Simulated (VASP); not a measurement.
## SiF2: single point with PBE

SiF2:

```
CELL_PARAMETERS angstrom
2.77526 0.00000 0.00000
-1.38763 2.40345 0.00000
0.00000 0.00000 6.22389
ATOMIC_POSITIONS crystal
Si 0.00000 0.00000 0.50000
F 0.00000 0.00000 0.24055
F 0.00000 0.00000 0.75945
```

The cell was generated, and may not be a known phase.

```json
{
 "Program": "VASP 6.6.1",
 "Task": "single point",
 "Functional": "PBE",
 "Potentials or basis": "VASP PAW PBE potentials, release 64 (Si, F)",
 "Cutoff": "600 eV",
 "k mesh": "8 × 8 × 4",
 "Occupations": "gaussian, width 0.2 eV",
 "Spin": "no spin polarisation",
 "Dipole correction": "no",
 "Further INCAR settings": "ALGO = Normal; EDIFF = 1e-06; NBANDS = 16"
}
```

- Pressure: 0.7 GPa
- Largest force: 0.218 eV/Å
- Band gap on the k mesh: 0.59 eV (least direct gap 0.97 eV)

Forces in eV/Å, atoms in the order of the input:
```
Si   0.000  0.000  0.000
F    0.000  0.000 -0.218
F    0.000  0.000  0.218
```

Stress tensor (GPa, compression positive):
```
-0.33  0.00  0.00
 0.00 -0.33  0.00
 0.00  0.00  2.83
```

Levels at points of the mesh, in eV from the valence-band top:
| k point | band 7 | band 8 | band 9 | band 10 | band 11 | band 12 |
| --- | --- | --- | --- | --- | --- | --- |
| (0.00, 0.00, 0.00) | -3.04 | -2.93 | -2.93 | 7.03 | 9.39 | 11.44 |
| (0.50, 0.00, 0.00) | -3.57 | -3.35 | -0.74 | 0.59 | 7.51 | 10.92 |
| (0.00, 0.00, 0.50) | -2.96 | -2.96 | -2.84 | 6.16 | 11.42 | 11.45 |
| (0.50, 0.00, 0.50) | -3.54 | -3.39 | -0.66 | 0.74 | 7.52 | 10.81 |

It took 12 s on 1 thread of Intel Xeon 8481C, on a shared host, peak memory 0.17 GiB.

A k mesh can miss the band edges.
